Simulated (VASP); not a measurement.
# NbN (Fm-3m) in VASP: notebook

NbN is run at these levels: LDA+U; tasks: single point.

All numbers are computed with VASP 6.6.1; they aren't measurements. Logs are shortened: lines on timing, memory, paths and dates and some standing lists are left out, and cuts for length are marked.

**1. The cell of the first run**

It takes space group Fm-3m (No. 225, cubic). Conventional cell: a = 4.389 Å, b = 4.389 Å, c = 4.389 Å, α = 90.00°, β = 90.00°, γ = 90.00°. Nb (site symmetry m-3m) has 6 N at 2.19 Å within 2.9 Å. Within 2.9 Å of N (site symmetry m-3m) lie 6 Nb at 2.19 Å.

**2. Single point, LDA+U, collinear spin**

INCAR

```
PREC = Accurate
ENCUT = 600
EDIFF = 1E-6
ISMEAR = 0
SIGMA = 0.05
LREAL = False
LASPH = True
NELM = 200
ALGO = Normal
ISIF = 2
LWAVE = False
LCHARG = False
ISPIN = 2
MAGMOM = 0.06 -0.01
LORBIT = 11
LMAXMIX = 4
LDAU = True
LDAUTYPE = 2
LDAUL = 2 -1
LDAUU = 3 0
LDAUJ = 0 0
LDAUPRINT = 1
GGA = CA
NBANDS = 20
GGA_COMPAT = False
```

KPOINTS

```
Automatic mesh
0
Gamma
  7 7 7
```

POSCAR

```
NbN
1.0
    0.0000000000      2.1945007300      2.1945007300
    2.1945007300      0.0000000000      2.1945007300
    2.1945007300      2.1945007300      0.0000000000
Nb N
1 1
Direct
    0.5000000000      0.5000000000      0.5000000000
    0.0000000000      0.0000000000      0.0000000000
```

Potentials or basis: VASP PAW LDA potentials, release 64 (Nb_sv, N).

Started as:

```sh
cat potpaw_LDA.64/Nb_sv/POTCAR potpaw_LDA.64/N/POTCAR > POTCAR
mpirun -np 1 vasp_std > vasp.out
```

OUTCAR:

```text
PREC = Accurate
   ENCUT = 600
   EDIFF = 1E-6
   ISMEAR = 0
   LREAL = False
   LASPH = True
   NELM = 200
   ISIF = 2
   ISPIN = 2
   LORBIT = 11
   GGA = CA

 ion  position               nearest neighbor table
   1  0.500  0.500  0.500-   2 2.19   2 2.19   2 2.19   2 2.19   2 2.19   2 2.19
   2  0.000  0.000  0.000-   1 2.19   1 2.19   1 2.19   1 2.19   1 2.19   1 2.19

  LATTYP: Found a face centered cubic cell.
 ALAT       =     4.3890014600

  Lattice vectors:

 A1 = (   0.0000000000,   2.1945007300,   2.1945007300)
 A2 = (   2.1945007300,   0.0000000000,   2.1945007300)
 A3 = (   2.1945007300,   2.1945007300,   0.0000000000)

Analysis of symmetry for initial positions (statically):
=====================================================================
 Subroutine PRICEL returns:
 Original cell was already a primitive cell.

 Routine SETGRP: Setting up the symmetry group for a
 face centered cubic supercell.

 Subroutine GETGRP returns: Found 48 space group operations
 (whereof 48 operations were pure point group operations)
 out of a pool of 48 trial point group operations.

The static configuration has the point symmetry O_h .

Analysis of symmetry for dynamics (positions and initial velocities):
=====================================================================
 Subroutine PRICEL returns:
 Original cell was already a primitive cell.

 Routine SETGRP: Setting up the symmetry group for a
 face centered cubic supercell.

 Subroutine GETGRP returns: Found 48 space group operations
 (whereof 48 operations were pure point group operations)
 out of a pool of 48 trial point group operations.

The dynamic configuration has the point symmetry O_h .

Analysis of structural, dynamic, and magnetic symmetry:
=====================================================================
 Subroutine PRICEL returns:
 Original cell was already a primitive cell.

 Routine SETGRP: Setting up the symmetry group for a
 face centered cubic supercell.

 Subroutine GETGRP returns: Found 48 space group operations
 (whereof 48 operations were pure point group operations)
 out of a pool of 48 trial point group operations.

The overall configuration has the point symmetry O_h .

 Subroutine INISYM returns: Found 48 space group operations
 (whereof 48 operations are pure point group operations),
 and found     1 'primitive' translations

----------------------------------------------------------------------------------------

                                     Primitive cell

  volume of cell :      21.1367

  direct lattice vectors                    reciprocal lattice vectors
     0.000000000  2.194500730  2.194500730    -0.227842257  0.227842257  0.227842257
     2.194500730  0.000000000  2.194500730     0.227842257 -0.227842257  0.227842257
     2.194500730  2.194500730  0.000000000     0.227842257  0.227842257 -0.227842257

  length of vectors
     3.103492695  3.103492695  3.103492695     0.394634366  0.394634366  0.394634366

  position of ions in fractional coordinates (direct lattice)
     0.500000000  0.500000000  0.500000000
     0.000000000  0.000000000  0.000000000

  ion indices of the primitive-cell ions
   primitive index   ion index
                 1           1
                 2           2

----------------------------------------------------------------------------------------

 KPOINTS: Automatic mesh

Automatic generation of k-mesh.
 Grid dimensions read from file:
 generate k-points for:    7    7    7

 Generating k-lattice:

  Cartesian coordinates                     Fractional coordinates (reciprocal lattice)
[... 65 lines left out ...]
   PSTRESS=    0.0 pullay stress
   NELECT =      18.0000    total number of electrons
   NUPDOWN=      -1.0000    fix difference up-down
   EMIN   =  10.00;   EMAX   =-10.00  energy-range for DOS
   EFERMI =   0.00;   METHOD = LEGACY
   ISMEAR =     0;   SIGMA  =   0.05  broadening in eV -4-tet -1-fermi 0-gaus
   EFERMI_NEDOS =   21; number of points for ismear=-14 and -15
   IALGO  =     38    algorithm
   IMIX   =      4    mixing-type and parameters
     AMIX     =   0.40;   BMIX     =  1.00
     AMIX_MAG =   1.60;   BMIX_MAG =  1.00
  volume/ion in A,a.u.               =      10.57        71.32
  Fermi-wavevector in a.u.,A,eV,Ry     =   1.551744  2.932370 32.761576  2.407908
  Thomas-Fermi vector in A             =   2.656219
   LORBIT       =     11    0 simple, 1 ext, 2 COOP (PROOUT), +10 PAW based schemes
 LDA+U is selected, type is set to LDAUTYPE =  2
   angular momentum for each species LDAUL =     2   -1
   U (eV)           for each species LDAUU =   3.0  0.0
   J (eV)           for each species LDAUJ =   0.0  0.0
   GGA     = CA    functional components
   LHFCALC =     F    Hartree Fock is set to
   AEXX    =    0.0000 exact exchange contribution
   IVDW    =     0    specifies the selected vdW correction
   LEPSILON=     F    determine dielectric tensor
   LRPA    =     F    only Hartree local field effects (RPA)
 spin polarized calculation
 Gauss-broadening in eV      SIGMA  =   0.05
  energy-cutoff  :      600.00
  volume of cell :       21.14
 maximum number of plane-waves:       725
 NGX is ok and might be reduce to    28

 number of electron      17.9999999 magnetization       0.0004766

atom =   1  type =  1  l = 2

 onsite density matrix

spin component  1

  0.2561 -0.0000 -0.0000  0.0000 -0.0000
 -0.0000  0.2561  0.0000  0.0000  0.0000
 -0.0000  0.0000  0.1774  0.0000  0.0000
  0.0000  0.0000  0.0000  0.2561  0.0000
 -0.0000  0.0000  0.0000  0.0000  0.1774

spin component  2

  0.2568 -0.0000 -0.0000  0.0000 -0.0000
 -0.0000  0.2568  0.0000  0.0000  0.0000
 -0.0000  0.0000  0.1774  0.0000  0.0000
  0.0000  0.0000  0.0000  0.2568  0.0000
 -0.0000  0.0000  0.0000  0.0000  0.1774

 occupancies and eigenvectors

  o =  0.1774  v =  0.0000 -0.0000 -0.9998  0.0000  0.0197  0.0000  0.0000  0.0000  0.0000  0.0000      0.0000  0.0000  0.0000  0.0000  0.0000  0.0000  0.0000  0.0000  0.0000  0.0000
  o =  0.1774  v =  0.0000  0.0000  0.0197  0.0000  0.9998  0.0000  0.0000  0.0000  0.0000  0.0000      0.0000  0.0000  0.0000  0.0000  0.0000  0.0000  0.0000  0.0000  0.0000  0.0000
  o =  0.1774  v =  0.0000  0.0000  0.0000  0.0000  0.0000  0.0000 -0.0000  0.9987  0.0000 -0.0511      0.0000  0.0000  0.0000  0.0000  0.0000  0.0000  0.0000  0.0000  0.0000  0.0000
  o =  0.1774  v =  0.0000  0.0000  0.0000  0.0000  0.0000  0.0000 -0.0000  0.0511  0.0000  0.9987      0.0000  0.0000  0.0000  0.0000  0.0000  0.0000  0.0000  0.0000  0.0000  0.0000
  o =  0.2561  v =  0.0000 -0.8132  0.0000 -0.5820  0.0000  0.0000  0.0000  0.0000  0.0000  0.0000      0.0000  0.0000  0.0000  0.0000  0.0000  0.0000  0.0000  0.0000  0.0000  0.0000
  o =  0.2561  v =  0.0000 -0.5820  0.0000  0.8132  0.0000  0.0000  0.0000  0.0000  0.0000  0.0000      0.0000  0.0000  0.0000  0.0000  0.0000  0.0000  0.0000  0.0000  0.0000  0.0000
  o =  0.2561  v =  1.0000  0.0000  0.0000  0.0000  0.0000  0.0000  0.0000  0.0000  0.0000  0.0000      0.0000  0.0000  0.0000  0.0000  0.0000  0.0000  0.0000  0.0000  0.0000  0.0000
  o =  0.2568  v =  0.0000  0.0000  0.0000  0.0000  0.0000  0.0000  0.5648  0.0000  0.8253  0.0000      0.0000  0.0000  0.0000  0.0000  0.0000  0.0000  0.0000  0.0000  0.0000  0.0000
  o =  0.2568  v =  0.0000  0.0000  0.0000  0.0000  0.0000  1.0000  0.0000  0.0000  0.0000  0.0000      0.0000  0.0000  0.0000  0.0000  0.0000  0.0000  0.0000  0.0000  0.0000  0.0000
  o =  0.2568  v =  0.0000  0.0000  0.0000  0.0000  0.0000  0.0000 -0.8253 -0.0000  0.5648 -0.0000      0.0000  0.0000  0.0000  0.0000  0.0000  0.0000  0.0000  0.0000  0.0000  0.0000

 number of electron      17.9999999 magnetization      -0.0023252

 Free energy of the ion-electron system (eV)
  ---------------------------------------------------
  ext. energy  EPLUGINS =         0.00000000
  ---------------------------------------------------
  free energy    TOTEN  =       -20.14890753 eV

  energy without entropy =      -20.14604292  energy(sigma->0) =      -20.14747522

 E-fermi :  14.1892     XC(G=0): -13.6629

 val. band max:       14.1876763576   @ k =  -0.2857   0.1429   0.0000
 cond. band min:      14.1907160977   @ k =  -0.2857   0.1429   0.0000
 fundamental gap:      0.0030397402
 Fermi energy:        14.1892325499

 spin component 1

 k-point     1 :       0.0000    0.0000    0.0000
  band No.  band energies     occupation
      1     -42.4734      1.00000
      2     -18.2669      1.00000
      3     -18.2669      1.00000
      4     -18.2669      1.00000
      5      -3.4437      1.00000
      6      10.6983      1.00000
[... 436 lines left out ...]
      6       7.0897      1.00000
[... 12 lines left out ...]
     19      33.5826      0.00000
     20      37.8451      0.00000
 Fermi energy:        14.1892325499

 spin component 2

 k-point     1 :       0.0000    0.0000    0.0000
  band No.  band energies     occupation
      1     -42.4745      1.00000
      2     -18.2682      1.00000
      3     -18.2682      1.00000
      4     -18.2682      1.00000
      5      -3.4439      1.00000
      6      10.6982      1.00000
[... 449 lines left out ...]
     19      33.5813      0.00000
     20      37.8443      0.00000

------------------------ aborting loop because EDIFF is reached ----------------------------------------

  FORCE on cell =-STRESS in cart. coord.  units (eV):
  Direction    XX          YY          ZZ          XY          YZ          ZX
  --------------------------------------------------------------------------------------
  -------------------------------------------------------------------------------------
  Total       -0.0562885     -0.0562885     -0.0562885      0.0000000     -0.0000000      0.0000000
  in kB       -4.2667081     -4.2667081     -4.2667081      0.0000000     -0.0000000      0.0000000
  external PRESSURE =      -4.2667081 kB  Pullay stress =       0.0000000 kB

 VOLUME and BASIS-vectors are now :
 -----------------------------------------------------------------------------
  energy-cutoff  :      600.00
  volume of cell :       21.14
      direct lattice vectors                 reciprocal lattice vectors
     0.000000000  2.194500730  2.194500730    -0.227842257  0.227842257  0.227842257
     2.194500730  0.000000000  2.194500730     0.227842257 -0.227842257  0.227842257
     2.194500730  2.194500730  0.000000000     0.227842257  0.227842257 -0.227842257

 POSITION                                       TOTAL-FORCE (eV/Angst)
 -----------------------------------------------------------------------------------
      2.19450      2.19450      2.19450        -0.000000     -0.000000      0.000000
      0.00000      0.00000      0.00000         0.000000      0.000000     -0.000000
 -----------------------------------------------------------------------------------
    total drift:                                0.000000      0.000000      0.000000

  FREE ENERGIE OF THE ION-ELECTRON SYSTEM (eV)
  ---------------------------------------------------
  free  energy   TOTEN  =       -20.1489075274 eV

  energy  without entropy=      -20.1460429207  energy(sigma->0) =      -20.14747522

 total charge

# of ion       s       p       d       tot
------------------------------------------
    1        2.162   6.067   2.219  10.448
    2        1.221   2.514   0.000   3.735
--------------------------------------------------
tot          3.383   8.581   2.219  14.183

 magnetization (x)

# of ion       s       p       d       tot
------------------------------------------
    1       -0.000  -0.000  -0.003  -0.003
    2        0.000   0.000   0.000   0.000
--------------------------------------------------
tot          0.000   0.000  -0.003  -0.003
```

Wall time 50 s (1 thread of Intel Xeon 8259CL, shared host); peak memory 0.16 GiB.

What came out:

- Free energy: -20.1489 eV
- Pressure: -0.4 GPa
- Band gap on the k mesh: zero (filled and empty bands overlap)
- Net moment: 0.00 μB per cell
- Valence electrons inside the program's atomic spheres: Nb 10.45; N 3.73

Eigenvalues of the final occupation matrices:
```tsv
site	spin	trace	eigenvalues
site 1 d	1	1.12	0.18 0.18 0.26 0.26 0.26
site 1 d	2	1.13	0.18 0.18 0.26 0.26 0.26
```

[end of part 1 of 3]

The gap in the log of VASP goes by the Fermi energy; the results here count the filled bands.